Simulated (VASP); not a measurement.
# Ti2B (I4/mcm) in VASP: single point with PBE

Aim: the single point of Ti2B with PBE.

All numbers are computed with VASP 6.6.1; they aren't measurements. Logs are shortened: lines on timing, memory, paths and dates and some standing lists are left out, and cuts for length are marked.

### Step 1. The cell of the first run

It takes space group I4/mcm (No. 140, tetragonal). Conventional cell: a = 5.658 Å, b = 5.658 Å, c = 4.737 Å, α = 90.00°, β = 90.00°, γ = 90.00°. Ti (site symmetry m2m) has 4 B at 2.42 Å and 11 Ti at 2.63 to 3.01 Å within 3.2 Å. B (site symmetry 422) has 2 B at 2.37 Å and 8 Ti at 2.42 Å within 3.1 Å.

### Step 2. Single point, PBE

Input file INCAR:

```
PREC     = Accurate       # precision mode
ENCUT    = 500            # plane-wave cutoff, eV
EDIFF    = 1E-6           # SCF threshold, eV
ISMEAR   = 0              # smearing method
SIGMA    = 0.1            # smearing width, eV
LREAL    = F              # projectors in reciprocal space
LASPH    = T              # aspherical terms in the spheres
NELM     = 120            # most SCF steps
ALGO     = Normal         # electronic algorithm
ISIF     = 2              # what is computed and relaxed
LWAVE    = F              # write WAVECAR
LCHARG   = F              # write CHGCAR
GGA      = PE             # functional
NBANDS   = 36             # bands
GGA_COMPAT= F
```

Input file KPOINTS:

```
regular mesh
0
Gamma
  6 6 6
```

Input file POSCAR:

```
Ti2B
1.0
   -2.8290690000      2.8290690000      2.3682650000
    2.8290690000     -2.8290690000      2.3682650000
    2.8290690000      2.8290690000     -2.3682650000
Ti B
4 2
Direct
    0.6644000000      0.1644000000      0.8288000000
    0.3356000000      0.8356000000      0.1712000000
    0.8356000000      0.6644000000      0.5000000000
    0.1644000000      0.3356000000      0.5000000000
    0.7500000000      0.7500000000      0.0000000000
    0.2500000000      0.2500000000      0.0000000000
```

Potentials or basis: VASP PAW PBE potentials, release 64 (Ti_sv, B).

Command:

```sh
cat potpaw_PBE.64/Ti_sv/POTCAR potpaw_PBE.64/B/POTCAR > POTCAR
mpirun -np 1 vasp_std > vasp.out
```

OUTCAR:

```text
PREC = Accurate
   ENCUT = 500
   EDIFF = 1E-6
   ISMEAR = 0
   LREAL = F
   LASPH = T
   NELM = 120
   ISIF = 2
   GGA = PE

 ion  position               nearest neighbor table
   1  0.664  0.164  0.829-   6 2.42   5 2.42   5 2.42   6 2.42   2 2.63   2 2.74   2 2.74
   2  0.336  0.836  0.171-   5 2.42   6 2.42   6 2.42   5 2.42   1 2.63   1 2.74   1 2.74
   3  0.836  0.664  0.500-   6 2.42   5 2.42   5 2.42   6 2.42   4 2.63   4 2.74   4 2.74
   4  0.164  0.336  0.500-   5 2.42   6 2.42   6 2.42   5 2.42   3 2.63   3 2.74   3 2.74
   5  0.750  0.750  0.000-   2 2.42   4 2.42   1 2.42   2 2.42   3 2.42   3 2.42   1 2.42   4 2.42

   6  0.250  0.250  0.000-   3 2.42   2 2.42   1 2.42   2 2.42   4 2.42   4 2.42   3 2.42   1 2.42

  LATTYP: Found a body centered tetragonal cell.
 ALAT       =     5.6581380000
 C/A-ratio  =     0.8371181473

  Lattice vectors:

 A1 = (  -2.8290690000,   2.8290690000,   2.3682650000)
 A2 = (   2.8290690000,  -2.8290690000,   2.3682650000)
 A3 = (   2.8290690000,   2.8290690000,  -2.3682650000)

Analysis of symmetry for initial positions (statically):
=====================================================================
 Subroutine PRICEL returns:
 Original cell was already a primitive cell.

 Routine SETGRP: Setting up the symmetry group for a
 body centered tetragonal supercell.

 Subroutine GETGRP returns: Found 16 space group operations
 (whereof  8 operations were pure point group operations)
 out of a pool of 16 trial point group operations.

The static configuration has the point symmetry C_4h.
 The point group associated with its full space group is D_4h.

Analysis of symmetry for dynamics (positions and initial velocities):
=====================================================================
 Subroutine PRICEL returns:
 Original cell was already a primitive cell.

 Routine SETGRP: Setting up the symmetry group for a
 body centered tetragonal supercell.

 Subroutine GETGRP returns: Found 16 space group operations
 (whereof  8 operations were pure point group operations)
 out of a pool of 16 trial point group operations.

The dynamic configuration has the point symmetry C_4h.
 The point group associated with its full space group is D_4h.

 Subroutine INISYM returns: Found 16 space group operations
 (whereof  8 operations are pure point group operations),
 and found     1 'primitive' translations

----------------------------------------------------------------------------------------

                                     Primitive cell

  volume of cell :      75.8189

  direct lattice vectors                    reciprocal lattice vectors
    -2.829069000  2.829069000  2.368265000     0.000000000  0.176736587  0.211125022
     2.829069000 -2.829069000  2.368265000     0.176736587  0.000000000  0.211125022
     2.829069000  2.829069000 -2.368265000     0.176736587  0.176736587  0.000000000

  length of vectors
     4.649294777  4.649294777  4.649294777     0.275335425  0.275335425  0.249943279

  position of ions in fractional coordinates (direct lattice)
     0.664400000  0.164400000  0.828800000
     0.335600000  0.835600000  0.171200000
     0.835600000  0.664400000  0.500000000
     0.164400000  0.335600000  0.500000000
     0.750000000  0.750000000  0.000000000
     0.250000000  0.250000000  0.000000000

  ion indices of the primitive-cell ions
   primitive index   ion index
                 1           1
                 2           2
                 3           3
                 4           4
                 5           5
                 6           6

----------------------------------------------------------------------------------------

 KPOINTS: regular mesh

Automatic generation of k-mesh.
 Grid dimensions read from file:
 generate k-points for:    6    6    6

 Generating k-lattice:

  Cartesian coordinates                     Fractional coordinates (reciprocal lattice)
     0.000000000  0.029456098  0.035187504     0.166666667  0.000000000  0.000000000
     0.029456098  0.000000000  0.035187504     0.000000000  0.166666667  0.000000000
     0.029456098  0.029456098  0.000000000     0.000000000  0.000000000  0.166666667

  Length of vectors
     0.045889237  0.045889237  0.041657213

  Shift w.r.t. Gamma in fractional coordinates (k-lattice)
     0.000000000  0.000000000  0.000000000

 Subroutine IBZKPT returns following result:
 ===========================================

 Found     30 irreducible k-points:

 Following reciprocal coordinates:
            Coordinates               Weight
  0.000000  0.000000  0.000000      1.000000
  0.166667  0.000000 -0.000000      8.000000
  0.333333 -0.000000  0.000000      8.000000
  0.500000 -0.000000  0.000000      4.000000
  0.166667  0.166667  0.000000      8.000000
  0.333333  0.166667  0.000000     16.000000
[... 16 lines left out ...]
 -0.333333 -0.333333  0.166667      8.000000
 -0.166667 -0.333333  0.166667      8.000000
 [... further k-points ...]
   k-points           NKPTS =     30   k-points in BZ     NKDIM =     30   number of bands    NBANDS=     36
   number of dos      NEDOS =    301   number of ions     NIONS =      6
   total plane-waves  NPLWV =  46656
   dimension x,y,z NGX =    36 NGY =   36 NGZ =   36
   dimension x,y,z NGXF=    72 NGYF=   72 NGZF=   72
   ions per type =               4   2
   NGX,Y,Z   is equivalent  to a cutoff of  12.87, 12.87, 12.87 a.u.
   NGXF,Y,Z  is equivalent  to a cutoff of  25.75, 25.75, 25.75 a.u.
 SYSTEM =  unknown system
   PREC   = accura    normal or accurate (medium, high low for compatibility)
   ISTART =      0    job   : 0-new  1-cont  2-samecut
   ICHARG =      2    charge: 1-file 2-atom 10-const
   ISPIN  =      1    spin polarized calculation?
   LNONCOLLINEAR =      F non collinear calculations
   LSORBIT =      F    spin-orbit coupling
   LASPH  =      T    aspherical Exc in radial PAW
   ENCUT  =  500.0 eV  36.75 Ry    6.06 a.u.   8.48  8.48  8.48*2*pi/ulx,y,z
   NELM   =    120;   NELMIN=  2; NELMDL= -5     # of ELM steps
   EDIFF  = 0.1E-05   stopping-criterion for ELM
   LREAL  =      F    real-space projection
   EDIFFG = 0.1E-04   stopping-criterion for IOM
   NSW    =      0    number of steps for IOM
   IBRION =     -1    ionic relax: 0-MD 1-quasi-New 2-CG
   NFREE  =      0    steps in history (QN), initial steepest desc. (CG)
   ISIF   =      2    stress and relaxation
   ISYM   =      2    0-nonsym 1-usesym 2-fastsym
   POTIM  = 0.5000    time-step for ionic-motion
   TEBEG  =    0.0;   TEEND  =   0.0 temperature during run
   PSTRESS=    0.0 pullay stress
   NELECT =      54.0000    total number of electrons
   NUPDOWN=      -1.0000    fix difference up-down
   EMIN   =  10.00;   EMAX   =-10.00  energy-range for DOS
   EFERMI =   0.00;   METHOD = LEGACY
   ISMEAR =     0;   SIGMA  =   0.10  broadening in eV -4-tet -1-fermi 0-gaus
   EFERMI_NEDOS =   21; number of points for ismear=-14 and -15
   IALGO  =     38    algorithm
   IMIX   =      4    mixing-type and parameters
     AMIX     =   0.40;   BMIX     =  1.00
     AMIX_MAG =   1.60;   BMIX_MAG =  1.00
  volume/ion in A,a.u.               =      12.64        85.28
  Fermi-wavevector in a.u.,A,eV,Ry     =   1.461999  2.762777 29.081636  2.137440
  Thomas-Fermi vector in A             =   2.578264
   LORBIT       =      0    0 simple, 1 ext, 2 COOP (PROOUT), +10 PAW based schemes
   GGA     = PE    functional components
   LHFCALC =     F    Hartree Fock is set to
   AEXX    =    0.0000 exact exchange contribution
   IVDW    =     0    specifies the selected vdW correction
   LEPSILON=     F    determine dielectric tensor
   LRPA    =     F    only Hartree local field effects (RPA)
 non-spin polarized calculation
 Gauss-broadening in eV      SIGMA  =   0.10
  energy-cutoff  :      500.00
  volume of cell :       75.82
 maximum number of plane-waves:      1945
 NGX is ok and might be reduce to    36

 number of electron      53.9999994 magnetization

 Free energy of the ion-electron system (eV)
  ---------------------------------------------------
  ext. energy  EPLUGINS =         0.00000000
  ---------------------------------------------------
  free energy    TOTEN  =       -47.15233227 eV

  energy without entropy =      -47.11937868  energy(sigma->0) =      -47.13585547

 E-fermi :   8.3943     XC(G=0): -12.1246

 val. band max:        8.3517626234   @ k =   0.3333   0.1667   0.1667
 cond. band min:       8.3963007280   @ k =   0.5000  -0.0000   0.0000
 fundamental gap:      0.0445381046
 Fermi energy:         8.3943041527

 k-point     1 :       0.0000    0.0000    0.0000
  band No.  band energies     occupation
      1     -47.7639      2.00000
      2     -47.6492      2.00000
      3     -47.5630      2.00000
      4     -47.5630      2.00000
      5     -24.2553      2.00000
      6     -24.1289      2.00000
[... 28 lines left out ...]
     35      11.8286      0.00000
     36      11.8286      0.00000

 k-point     2 :       0.1667    0.0000   -0.0000
  band No.  band energies     occupation
      1     -47.7498      2.00000
      2     -47.6481      2.00000
      3     -47.5719      2.00000
      4     -47.5697      2.00000
      5     -24.2772      2.00000
      6     -24.1802      2.00000
[... 28 lines left out ...]
     35      11.7048      0.00000
     36      11.7842      0.00000

 k-point     3 :       0.3333   -0.0000    0.0000
  band No.  band energies     occupation
      1     -47.7130      2.00000
      2     -47.6479      2.00000
      3     -47.5935      2.00000
      4     -47.5859      2.00000
      5     -24.3024      2.00000
      6     -24.2529      2.00000
[... 28 lines left out ...]
     35      11.6501      0.00000
     36      11.7845      0.00000
[... 742 lines left out ...]
 k-point    23 :      -0.3333   -0.3333    0.1667
  band No.  band energies     occupation
      1     -47.6635      2.00000
      2     -47.6503      2.00000
      3     -47.6244      2.00000
      4     -47.6024      2.00000
      5     -24.3498      2.00000
      6     -24.1489      2.00000
[... 28 lines left out ...]
     35      11.4060      0.00000
     36      11.7862      0.00000

 k-point    24 :      -0.1667   -0.3333    0.1667
  band No.  band energies     occupation
      1     -47.6930      2.00000
      2     -47.6417      2.00000
      3     -47.6034      2.00000
      4     -47.6025      2.00000
      5     -24.3693      2.00000
      6     -24.1594      2.00000
[... 28 lines left out ...]
     35      11.6838      0.00000
     36      11.8036      0.00000

 [... further k-points ...]
[... 5 lines left out ...]
  --------------------------------------------------------------------------------------
  -------------------------------------------------------------------------------------
  Total       -0.1244521     -0.1244521      0.7699489      0.0000000     -0.0000000      0.0000000
  in kB       -2.6298768     -2.6298768     16.2702827      0.0000000     -0.0000000      0.0000000
  external PRESSURE =       3.6701764 kB  Pullay stress =       0.0000000 kB

 VOLUME and BASIS-vectors are now :
 -----------------------------------------------------------------------------
  energy-cutoff  :      500.00
  volume of cell :       75.82
      direct lattice vectors                 reciprocal lattice vectors
    -2.829069000  2.829069000  2.368265000     0.000000000  0.176736587  0.211125022
     2.829069000 -2.829069000  2.368265000     0.176736587  0.000000000  0.211125022
     2.829069000  2.829069000 -2.368265000     0.176736587  0.176736587  0.000000000

 POSITION                                       TOTAL-FORCE (eV/Angst)
 -----------------------------------------------------------------------------------
      0.93020      3.75927      0.00000         0.136562      0.136562      0.000000
      1.89887     -0.93020      2.36827        -0.136562     -0.136562     -0.000000
      0.93020      1.89887      2.36827         0.136562     -0.136562     -0.000000
      1.89887      0.93020      0.00000        -0.136562      0.136562     -0.000000
      0.00000      0.00000      3.55240        -0.000000      0.000000     -0.000000
      0.00000      0.00000      1.18413        -0.000000     -0.000000     -0.000000
 -----------------------------------------------------------------------------------
    total drift:                               -0.000000     -0.000000      0.000000

  FREE ENERGIE OF THE ION-ELECTRON SYSTEM (eV)
  ---------------------------------------------------
  free  energy   TOTEN  =       -47.1523322719 eV

  energy  without entropy=      -47.1193786755  energy(sigma->0) =      -47.13585547
```

It took 71 s on 1 thread of Intel Xeon (Emerald Rapids), shared host; peak memory 0.23 GiB.

What came out:

```
Free energy            : -47.1523 eV
Pressure               : 0.4 GPa
Largest force          : 0.193 eV/Å
Band gap on the k mesh : zero (bands 27 and 28 overlap by 1.00 eV)
```

Forces on the atoms (eV/Å):
```
Ti   0.137  0.137  0.000
Ti  -0.137 -0.137  0.000
Ti   0.137 -0.137  0.000
Ti  -0.137  0.137  0.000
B    0.000  0.000  0.000
B    0.000  0.000  0.000
```

Stress tensor (GPa, compression positive):
```
-0.26  0.00  0.00
 0.00 -0.26  0.00
 0.00  0.00  1.63
```

The gap in the log of VASP goes by the Fermi energy; the results here count the filled bands.